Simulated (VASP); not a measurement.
AlCu3: single point with LDA

Crystal: AlCu3.

```
Al Cu
1.0
     0.00000    2.73052    2.73052
     2.73052    0.00000    2.73052
     2.73052    2.73052    0.00000
Al Cu
1 3
Direct
  0.00000 0.00000 0.00000
  0.50000 0.50000 0.50000
  0.25000 0.25000 0.25000
  0.75000 0.75000 0.75000
```

```
Program                : VASP 6.6.1
Task                   : single point
Functional             : LDA
Potentials or basis    : VASP PAW LDA potentials, release 64 (Al, Cu)
Cutoff                 : 520 eV
k mesh                 : 14 × 14 × 14
Occupations            : gaussian, width 0.15 eV
Spin                   : no spin polarisation
Dipole correction      : no
Further INCAR settings : ALGO = Fast; EDIFF = 1e-07; NBANDS = 26
```

| Property | Result |
| --- | --- |
| Pressure | 29.6 GPa |
| Band gap on the k mesh | zero (bands 18 and 19 overlap by 6.36 eV) |

Levels at points of the mesh, in eV from the Fermi level:
| k point | band 15 | band 16 | band 17 | band 18 | band 19 | band 20 | band 21 | band 22 |
| --- | --- | --- | --- | --- | --- | --- | --- | --- |
| (0.00, 0.00, 0.00) | -2.98 | -2.98 | 3.94 | 3.94 | 3.94 | 4.73 | 4.73 | 4.73 |
| (0.50, 0.00, 0.00) | -2.91 | -2.91 | -2.54 | 2.74 | 2.74 | 3.35 | 3.35 | 4.42 |
| (0.50, 0.50, 0.00) | -2.80 | -2.72 | -2.72 | -2.72 | -2.42 | 2.40 | 3.07 | 11.81 |

Wall time 2.8 min on 1 thread of AMD EPYC 7R13 Processor (Zen 3) (shared host), peak memory 0.18 GiB.

Caveat: the cell stands under pressure.
